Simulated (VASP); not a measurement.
# SnO (P4/nmm) in VASP: further runs

SnO is run at these levels: revPBE+D3(BJ); tasks: single point.

Everything below comes from runs of VASP 6.6.1. Logs are shortened: lines on timing, memory, paths and dates and some standing lists are left out, and cuts for length are marked.

### Step 1. The cell of the first run

Symmetry: P4/nmm, No. 129, tetragonal system. The conventional cell has a = 3.839 Å, b = 3.839 Å, c = 4.919 Å, α = 90.00°, β = 90.00°, γ = 90.00°. Within 3.0 Å of Sn (site symmetry 4mm) lie 4 O at 2.24 Å. Within 3.0 Å of O (site symmetry -4m2) lie 4 Sn at 2.24 Å and 4 O at 2.71 Å.

### Step 2. Single point, revPBE+D3(BJ)

Input file INCAR:

```
PREC = Accurate
ENCUT = 520
EDIFF = 1E-6
ISMEAR = -1
SIGMA = 0.05
LREAL = False
LASPH = True
NELM = 60
ALGO = Normal
ISIF = 2
LWAVE = False
LCHARG = False
GGA = RE
IVDW = 12
NBANDS = 28
```

Input file KPOINTS:

```
regular mesh
0
Gamma
  7 7 6
```

Input file POSCAR:

```
SnO
1.0
    3.8389522158      0.0000000000      0.0000000000
    0.0000000000      3.8389522158      0.0000000000
    0.0000000000      0.0000000000      4.9192779074
Sn O
2 2
Direct
    0.5000000000      0.0000000000      0.7646261400
    0.0000000000      0.5000000000      0.2353738600
    0.0000000000      0.0000000000      0.0000000000
    0.5000000000      0.5000000000      0.0000000000
```

Potentials or basis: VASP PAW PBE potentials, release 64 (Sn_d, O).

Command:

```bash
$ cat potpaw_PBE.64/Sn_d/POTCAR potpaw_PBE.64/O/POTCAR > POTCAR
$ mpirun -np 1 vasp_std > vasp.out
```

OUTCAR:

```text
PREC = Accurate
   ENCUT = 520
   EDIFF = 1E-6
   ISMEAR = -1
   LREAL = False
   LASPH = True
   NELM = 60
   ISIF = 2
   GGA = RE
   IVDW = 12
 IVDW          = 12

 ion  position               nearest neighbor table
   1  0.500  0.000  0.765-   3 2.24   4 2.24   4 2.24   3 2.24   2 3.57   2 3.57   2 3.57   2 3.57

   2  0.000  0.500  0.235-   3 2.24   4 2.24   3 2.24   4 2.24   1 3.57   1 3.57   1 3.57   1 3.57

   3  0.000  0.000  0.000-   1 2.24   2 2.24   2 2.24   1 2.24
   4  0.500  0.500  0.000-   1 2.24   2 2.24   1 2.24   2 2.24

  LATTYP: Found a simple tetragonal cell.
 ALAT       =     3.8389522158
 C/A-ratio  =     1.2814116016

  Lattice vectors:

 A1 = (   3.8389522158,   0.0000000000,   0.0000000000)
 A2 = (   0.0000000000,   3.8389522158,   0.0000000000)
 A3 = (   0.0000000000,   0.0000000000,   4.9192779074)

Analysis of symmetry for initial positions (statically):
=====================================================================
 Subroutine PRICEL returns:
 Original cell was already a primitive cell.

 Routine SETGRP: Setting up the symmetry group for a
 simple tetragonal supercell.

 Subroutine GETGRP returns: Found 16 space group operations
 (whereof  8 operations were pure point group operations)
 out of a pool of 16 trial point group operations.

The static configuration has the point symmetry D_2d.
 The point group associated with its full space group is D_4h.

Analysis of symmetry for dynamics (positions and initial velocities):
=====================================================================
 Subroutine PRICEL returns:
 Original cell was already a primitive cell.

 Routine SETGRP: Setting up the symmetry group for a
 simple tetragonal supercell.

 Subroutine GETGRP returns: Found 16 space group operations
 (whereof  8 operations were pure point group operations)
 out of a pool of 16 trial point group operations.

The dynamic configuration has the point symmetry D_2d.
 The point group associated with its full space group is D_4h.

 Subroutine INISYM returns: Found 16 space group operations
 (whereof  8 operations are pure point group operations),
 and found     1 'primitive' translations

----------------------------------------------------------------------------------------

                                     Primitive cell

  volume of cell :      72.4981

  direct lattice vectors                    reciprocal lattice vectors
     3.838952216  0.000000000  0.000000000     0.260487743  0.000000000  0.000000000
     0.000000000  3.838952216  0.000000000     0.000000000  0.260487743  0.000000000
     0.000000000  0.000000000  4.919277907     0.000000000  0.000000000  0.203281868

  length of vectors
     3.838952216  3.838952216  4.919277907     0.260487743  0.260487743  0.203281868

  position of ions in fractional coordinates (direct lattice)
     0.500000000  0.000000000  0.764626140
     0.000000000  0.500000000  0.235373860
     0.000000000  0.000000000  0.000000000
     0.500000000  0.500000000  0.000000000

  ion indices of the primitive-cell ions
   primitive index   ion index
                 1           1
                 2           2
                 3           3
                 4           4

----------------------------------------------------------------------------------------

 KPOINTS: regular mesh

Automatic generation of k-mesh.
 Grid dimensions read from file:
 generate k-points for:    7    7    6

 Generating k-lattice:

  Cartesian coordinates                     Fractional coordinates (reciprocal lattice)
     0.037212535  0.000000000  0.000000000     0.142857143  0.000000000  0.000000000
     0.000000000  0.037212535  0.000000000     0.000000000  0.142857143  0.000000000
     0.000000000  0.000000000  0.033880311     0.000000000  0.000000000  0.166666667

  Length of vectors
     0.037212535  0.037212535  0.033880311

  Shift w.r.t. Gamma in fractional coordinates (k-lattice)
     0.000000000  0.000000000  0.000000000

 Subroutine IBZKPT returns following result:
 ===========================================

 Found     40 irreducible k-points:

 Following reciprocal coordinates:
            Coordinates               Weight
  0.000000  0.000000  0.000000      1.000000
  0.142857  0.000000  0.000000      4.000000
  0.285714  0.000000  0.000000      4.000000
  0.428571  0.000000  0.000000      4.000000
  0.142857  0.142857  0.000000      4.000000
  0.285714  0.142857  0.000000      8.000000
[... 16 lines left out ...]
  0.285714  0.000000  0.333333      8.000000
  0.428571  0.000000  0.333333      8.000000
 [... further k-points ...]
   k-points           NKPTS =     40   k-points in BZ     NKDIM =     40   number of bands    NBANDS=     28
   number of dos      NEDOS =    301   number of ions     NIONS =      4
   total plane-waves  NPLWV =  36000
   dimension x,y,z NGX =    30 NGY =   30 NGZ =   40
   dimension x,y,z NGXF=    60 NGYF=   60 NGZF=   80
   ions per type =               2   2
   NGX,Y,Z   is equivalent  to a cutoff of  12.99, 12.99, 13.52 a.u.
   NGXF,Y,Z  is equivalent  to a cutoff of  25.98, 25.98, 27.04 a.u.
 SYSTEM =  unknown system
   PREC   = accura    normal or accurate (medium, high low for compatibility)
   ISTART =      0    job   : 0-new  1-cont  2-samecut
   ICHARG =      2    charge: 1-file 2-atom 10-const
   ISPIN  =      1    spin polarized calculation?
   LNONCOLLINEAR =      F non collinear calculations
   LSORBIT =      F    spin-orbit coupling
   LASPH  =      T    aspherical Exc in radial PAW
   ENCUT  =  520.0 eV  38.22 Ry    6.18 a.u.   7.14  7.14  9.15*2*pi/ulx,y,z
   NELM   =     60;   NELMIN=  2; NELMDL= -5     # of ELM steps
   EDIFF  = 0.1E-05   stopping-criterion for ELM
   LREAL  =      F    real-space projection
   EDIFFG = 0.1E-04   stopping-criterion for IOM
   NSW    =      0    number of steps for IOM
   IBRION =     -1    ionic relax: 0-MD 1-quasi-New 2-CG
   NFREE  =      0    steps in history (QN), initial steepest desc. (CG)
   ISIF   =      2    stress and relaxation
   ISYM   =      2    0-nonsym 1-usesym 2-fastsym
   POTIM  = 0.5000    time-step for ionic-motion
   TEBEG  =    0.0;   TEEND  =   0.0 temperature during run
   PSTRESS=    0.0 pullay stress
   NELECT =      40.0000    total number of electrons
   NUPDOWN=      -1.0000    fix difference up-down
   EMIN   =  10.00;   EMAX   =-10.00  energy-range for DOS
   EFERMI =   0.00;   METHOD = LEGACY
   ISMEAR =    -1;   SIGMA  =   0.05  broadening in eV -4-tet -1-fermi 0-gaus
   EFERMI_NEDOS =   21; number of points for ismear=-14 and -15
   IALGO  =     38    algorithm
   IMIX   =      4    mixing-type and parameters
     AMIX     =   0.40;   BMIX     =  1.00
     AMIX_MAG =   1.60;   BMIX_MAG =  1.00
  volume/ion in A,a.u.               =      18.12       122.31
  Fermi-wavevector in a.u.,A,eV,Ry     =   1.342721  2.537375 24.529953  1.802901
  Thomas-Fermi vector in A             =   2.470853
   LORBIT       =      0    0 simple, 1 ext, 2 COOP (PROOUT), +10 PAW based schemes
   GGA     = RE    functional components
   LHFCALC =     F    Hartree Fock is set to
   AEXX    =    0.0000 exact exchange contribution
   IVDW    =    12    specifies the selected vdW correction
   LEPSILON=     F    determine dielectric tensor
   LRPA    =     F    only Hartree local field effects (RPA)
 non-spin polarized calculation
  energy-cutoff  :      520.00
  volume of cell :       72.50
 maximum number of plane-waves:      1980
 NGX is ok and might be reduce to    30

 number of electron      40.0000008 magnetization

 Free energy of the ion-electron system (eV)
  ---------------------------------------------------
  ext. energy  EPLUGINS =         0.00000000
  ---------------------------------------------------
  free energy    TOTEN  =       -21.38012224 eV

  energy without entropy =      -21.37996197  energy(sigma->0) =      -21.38004211

 E-fermi :   7.0628     XC(G=0):  -9.9392

 val. band max:        6.8455652603   @ k =   0.0000   0.0000   0.0000
 cond. band min:       7.2930679524   @ k =   0.4286   0.4286   0.0000
 fundamental gap:      0.4475026921
 Fermi energy:         7.0628060899

 k-point     1 :       0.0000    0.0000    0.0000
  band No.  band energies     occupation
      1     -15.1288      2.00000
      2     -14.7328      2.00000
      3     -14.7305      2.00000
      4     -14.7305      2.00000
      5     -14.6990      2.00000
      6     -14.6840      2.00000
[... 20 lines left out ...]
     27      13.6510      0.00000
     28      14.1010      0.00000

 k-point     2 :       0.1429    0.0000    0.0000
  band No.  band energies     occupation
      1     -15.1179      2.00000
      2     -14.7356      2.00000
      3     -14.7271      2.00000
      4     -14.7266      2.00000
      5     -14.7006      2.00000
      6     -14.6904      2.00000
[... 20 lines left out ...]
     27      13.8898      0.00000
     28      15.5157      0.00000

 k-point     3 :       0.2857    0.0000    0.0000
  band No.  band energies     occupation
      1     -15.0875      2.00000
      2     -14.8391      2.00000
      3     -14.7173      2.00000
      4     -14.7168      2.00000
      5     -14.7040      2.00000
      6     -14.6981      2.00000
[... 20 lines left out ...]
     27      14.2524      0.00000
     28      17.6835      0.00000

 k-point     4 :       0.4286    0.0000    0.0000
  band No.  band energies     occupation
      1     -15.0363      2.00000
      2     -14.9546      2.00000
      3     -14.7094      2.00000
      4     -14.7065      2.00000
      5     -14.7034      2.00000
      6     -14.6947      2.00000
[... 20 lines left out ...]
     27      14.8917      0.00000
     28      16.0794      0.00000

 k-point     5 :       0.1429    0.1429    0.0000
  band No.  band energies     occupation
      1     -15.1090      2.00000
      2     -14.7578      2.00000
      3     -14.7334      2.00000
      4     -14.7224      2.00000
      5     -14.7130      2.00000
      6     -14.6977      2.00000
[... 20 lines left out ...]
     27      14.9092      0.00000
     28      16.0349      0.00000

 k-point     6 :       0.2857    0.1429    0.0000
  band No.  band energies     occupation
      1     -15.0845      2.00000
      2     -14.8687      2.00000
      3     -14.7276      2.00000
      4     -14.7094      2.00000
      5     -14.7016      2.00000
      6     -14.6994      2.00000
[... 463 lines left out ...]
      5     -14.6900      2.00000
      6     -14.6731      2.00000
[... 20 lines left out ...]
     27      14.3966      0.00000
     28      14.7721      0.00000

 k-point    22 :       0.1429    0.0000    0.3333
  band No.  band energies     occupation
      1     -15.1100      2.00000
      2     -14.7504      2.00000
      3     -14.7182      2.00000
      4     -14.7132      2.00000
      5     -14.6987      2.00000
      6     -14.6930      2.00000
[... 20 lines left out ...]
     27      14.6206      0.00000
     28      15.7120      0.00000

 k-point    23 :       0.2857    0.0000    0.3333
  band No.  band energies     occupation
      1     -15.0856      2.00000
      2     -14.8574      2.00000
      3     -14.7272      2.00000
      4     -14.7079      2.00000
      5     -14.7030      2.00000
      6     -14.7018      2.00000
[... 20 lines left out ...]
     27      15.1013      0.00000
     28      17.1881      0.00000

 k-point    24 :       0.4286    0.0000    0.3333
  band No.  band energies     occupation
      1     -15.0422      2.00000
      2     -14.9678      2.00000
      3     -14.7298      2.00000
      4     -14.7228      2.00000
      5     -14.6965      2.00000
      6     -14.6936      2.00000
[... 20 lines left out ...]
     27      15.6678      0.00000
     28      16.5229      0.00000

 [... further k-points ...]

------------------------ aborting loop because EDIFF is reached ----------------------------------------

 Edisp (eV)   -1.72280

 E8    (eV) :    -1.1929

  FORCE on cell =-STRESS in cart. coord.  units (eV):
  Direction    XX          YY          ZZ          XY          YZ          ZX
  --------------------------------------------------------------------------------------
  -------------------------------------------------------------------------------------
  Total       0.11140     0.11140    -0.21045     0.00000     0.00000     0.00000
  in kB       2.46179     2.46179    -4.65081     0.00000     0.00000     0.00000
  external pressure =        0.09 kB  Pullay stress =        0.00 kB

 VOLUME and BASIS-vectors are now :
 -----------------------------------------------------------------------------
  energy-cutoff  :      520.00
  volume of cell :       72.50
      direct lattice vectors                 reciprocal lattice vectors
     3.838952216  0.000000000  0.000000000     0.260487743  0.000000000  0.000000000
     0.000000000  3.838952216  0.000000000     0.000000000  0.260487743  0.000000000
     0.000000000  0.000000000  4.919277907     0.000000000  0.000000000  0.203281868

 POSITION                                       TOTAL-FORCE (eV/Angst)
 -----------------------------------------------------------------------------------
      1.91948      0.00000      3.76141        -0.000000     -0.000000     -0.346132
      0.00000      1.91948      1.15787         0.000000      0.000000      0.346132
      0.00000      0.00000      0.00000        -0.000000      0.000000      0.000000
      1.91948      1.91948      0.00000        -0.000000     -0.000000      0.000000
 -----------------------------------------------------------------------------------
    total drift:                                0.000000      0.000000      0.000000

  FREE ENERGIE OF THE ION-ELECTRON SYSTEM (eV)
  ---------------------------------------------------
  free  energy   TOTEN  =       -23.1029218378 eV

  energy  without entropy=      -23.1027615688  energy(sigma->0) =      -23.10284170
```

Wall time 40 s (1 thread of Intel Xeon 6975P-C (Granite Rapids), shared host); peak memory 0.23 GiB.

What came out:

* Free energy: -23.1029 eV
* Pressure: 0.0 GPa
* Largest force: 0.346 eV/Å
* Band gap on the k mesh: 0.45 eV (least direct gap 2.03 eV)
* Dispersion energy per atom: -0.431 eV

Forces in eV/Å, atoms in the order of the input:
```
Sn   0.000  0.000 -0.346
Sn   0.000  0.000  0.346
O    0.000  0.000  0.000
O    0.000  0.000  0.000
```

Levels at points of the mesh, in eV from the valence-band top:
```
           k point  band 16  band 17  band 18  band 19  band 20  band 21  band 22  band 23  band 24  band 25
(0.00, 0.00, 0.00)    -6.07    -3.35    -3.06    -3.06     0.00     2.03     4.34     4.73     4.73     5.68
(0.00, 0.00, 0.50)    -3.42    -3.23    -3.08    -3.08    -2.13     1.77     3.08     3.08     3.71     7.89
```

Caveat: semilocal functionals underestimate gaps, and a narrow one can read as zero; the PAW data sets were made with another functional, which shifts forces and pressure a little; spin-orbit coupling is left out, which moves the levels of the heavy elements.

### Step 3. Single point, revPBE+D3(BJ)

This run uses another cell than the first one, of 18.48 Å³/atom.

Input file INCAR:

```
SYSTEM = SnO
  PREC = Accurate
  ENCUT = 520
  EDIFF = 1E-6
  ISMEAR = -1
  SIGMA = 0.05
  LREAL = .FALSE.
  LASPH = .TRUE.
  NELM = 100
  ALGO = Normal
  ISIF = 2
  LWAVE = .FALSE.
  LCHARG = .FALSE.
  GGA = RE
  IVDW = 12
  NBANDS = 28
```

Input file KPOINTS:

```
regular mesh
0
G
  7 7 6
  0 0 0
```

Input file POSCAR:

```
SnO
1.0
    3.8638811754      0.0000000000      0.0000000000
    0.0000000000      3.8638811754      0.0000000000
    0.0000000000      0.0000000000      4.9512221655
Sn O
2 2
Direct
    0.5000000000      0.0000000000      0.7646261400
    0.0000000000      0.5000000000      0.2353738600
    0.0000000000      0.0000000000      0.0000000000
    0.5000000000      0.5000000000      0.0000000000
```

Potentials or basis: VASP PAW PBE potentials, release 64 (Sn_d, O).

Command:

```bash
$ cat potpaw_PBE.64/Sn_d/POTCAR potpaw_PBE.64/O/POTCAR > POTCAR
$ mpirun -np 1 vasp_std > vasp.out
```

It took 39 s on 1 thread of Intel Xeon 6975P-C (Granite Rapids), shared host; peak memory 0.23 GiB.

It converged, with:

- Free energy: -23.0969 eV
- Pressure: -1.6 GPa
- Largest force: 0.087 eV/Å
- Band gap on the k mesh: 0.52 eV (least direct gap 2.01 eV)
- Dispersion energy per atom: -0.423 eV

Forces on the atoms (eV/Å):
```
Sn   0.000  0.000 -0.087
Sn   0.000  0.000  0.087
O    0.000  0.000  0.000
O    0.000  0.000  0.000
```

Stress tensor (GPa, compression positive):
```
-1.51  0.00  0.00
 0.00 -1.51  0.00
 0.00  0.00 -1.81
```

Levels at points of the mesh, in eV from the valence-band top:
```
           k point  band 18  band 19  band 20  band 21  band 22  band 23
(0.00, 0.00, 0.00)    -2.92    -2.92     0.00     2.01     4.37     4.72
(0.00, 0.00, 0.50)    -2.93    -2.93    -2.02     1.80     3.11     3.11
```

Caveat: semilocal functionals underestimate gaps, and a narrow one can read as zero; the PAW data sets were made with another functional, which shifts forces and pressure a little; spin-orbit coupling is left out, which moves the levels of the heavy elements.

(Part 1 of 2 ends here.)
